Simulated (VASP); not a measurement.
Write the native input for VASP 6.6.1 that does the following.

```
Task                   : single point
Functional             : BLYP
Potentials or basis    : VASP PAW PBE potentials, release 64 (In_d)
Cutoff                 : 500 eV
k mesh                 : 11 × 11 × 9
Occupations            : fermi-dirac, width 0.1 eV
Spin                   : no spin polarisation
Dipole correction      : no
Further INCAR settings : ALGO = Normal; EDIFF = 1e-06; NBANDS = 20
```

The structure of In lies in POSCAR:

```
In
1.0
   -3.3691379481      3.8352642639      1.6304345915
    3.8352642639     -3.3691379481      1.6304345915
    2.7220991712      2.7220991712     -0.7767233903
In
2
Direct
    0.0067000097      0.9932999903      0.0000000000
    0.7432999903      0.2567000097      0.5000000000
```

These files were run (other wordings do the same):

INCAR

```
PREC     = Accurate       # precision mode
ENCUT    = 500            # plane-wave cutoff, eV
EDIFF    = 1E-6           # SCF threshold, eV
ISMEAR   = -1             # smearing method
SIGMA    = 0.1            # smearing width, eV
LREAL    = False          # projectors in reciprocal space
LASPH    = True           # aspherical terms in the spheres
NELM     = 120            # most SCF steps
ALGO     = Normal         # electronic algorithm
ISIF     = 2              # what is computed and relaxed
LWAVE    = False          # write WAVECAR
LCHARG   = True           # write CHGCAR
GGA      = B5             # functional
ALDAX    = 1.0          
AGGAX    = 1.0          
AGGAC    = 1.0          
ALDAC    = 0.0          
LELF     = True           # ELF
LVHAR    = True         
NBANDS   = 20             # bands
GGA_COMPAT= False
```

KPOINTS

```
Automatic mesh
0
Gamma
  11 11 9
```

Potentials or basis: VASP PAW PBE potentials, release 64 (In_d).

Launch:

```bash
$ cat potpaw_PBE.64/In_d/POTCAR > POTCAR
$ mpirun -np 1 vasp_std > vasp.out
```

Results of the run:

```yaml
Pressure: -0.8 GPa
Largest_force: 0.009 eV/Å
Band_gap_on_the_k_mesh: zero (bands 13 and 14 overlap by 5.53 eV)
```

Caveat: the PAW data sets were made with another functional, which shifts forces and pressure a little; spin-orbit coupling is left out, which moves the levels of the heavy elements.

It took 7 min on 1 thread of Oxide Virtual Turin-like Processor, on a shared host, peak memory 0.39 GiB.
